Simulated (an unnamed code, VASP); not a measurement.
**One calculation of LaHg2, two programs**

INCAR

```
ALGO = Normal
EDIFF = 1E-8
ENCUT = 520
GGA = CA
ISIF = 2
ISMEAR = -1
LASPH = True
LCHARG = False
LEFG = True
LREAL = False
LWAVE = False
NBANDS = 24
NELM = 100
PREC = Accurate
SIGMA = 0.08
```

The input KPOINTS:

```
k-points
0
Gamma
  8 8 9
```

POSCAR

```
LaHg2
1.0
    4.9579982887      0.0000000000      0.0000000000
   -2.4789991444      4.2937524700      0.0000000000
    0.0000000000      0.0000000000      3.6764000000
La Hg
1 2
Direct
    0.0000000000      0.0000000000      0.0000000000
    0.3333333333      0.6666666667      0.5000000000
    0.6666666667      0.3333333333      0.5000000000
```

Input for the unnamed code:

```yaml
crystal:
  lattice:
    - [4.9579982887, 0.0, 0.0]
    - [-2.4789991444, 4.29375247, 0.0]
    - [0.0, 0.0, 3.6764]
  atoms:
    - { symbol: La, position: [0.0, 0.0, 0.0] }
    - { symbol: Hg, position: [0.3333333333, 0.6666666667, 0.5] }
    - { symbol: Hg, position: [0.6666666667, 0.3333333333, 0.5] }
kpoints:
  mp_grid: { grid: [8, 8, 9] }
scf:
  occupations: { method: fermi_dirac, width: 0.08 }
hamiltonian:
  xc: lda
  pseudopotentials: { kind: all_electron, datasets: crystal }
output:
  forces: true
  stress: true
  eigenvalues: true
  efg: { contact_densities: true }
```

Change from the starting cell: zz strain of +1 %, crystal datasets.

Alike in both runs: task electric field gradients; functional LDA; k mesh 8 × 8 × 9; occupations fermi-dirac, width 0.08 eV; no spin polarisation.

|  | VASP | unnamed code |
| --- | --- | --- |
| version | VASP 6.6.1 | unnamed code |
| potentials or method | VASP PAW LDA potentials, release 64 (La, Hg), cutoff 520 eV | all-electron PAW with datasets made for the crystal, scalar-relativistic |

```tsv
	VASP	unnamed code	unnamed code less VASP
pressure (GPa)	-3.0	-3.4	-0.41
traceless stress, the component that is largest in VASP (GPa)	-0.92	-0.65	+0.270
size of Vzz on the site where it differs most (V/Å²)	318.6	282.8	-35.84
```

LDA's correlation is that of Perdew and Zunger in VASP and of Perdew and Wang (1992) in the unnamed code. The unnamed code ran all-electron here, and VASP with PAW potentials.

Neither program's run includes spin-orbit coupling.

How long it took:

|  | unnamed code | VASP |
| --- | --- | --- |
| wall time | 11 s | not given |
| run on | 1 thread | 1 core |
| processor | Intel Xeon 6975P-C (Granite Rapids) | Intel Xeon 6975P-C (Granite Rapids) |
| launch command | `dft run input.yaml --threads 1 --pin off --max-ram 4096MiB --backend cpu --events-out ev --progress --plain --runs-dir out` | `mpirun -np 1 vasp_std > vasp.out` |

Each time is that of a single run on a host shared with other jobs, which can slow it. A time includes anything else that the run computed. The unnamed code was a development build.
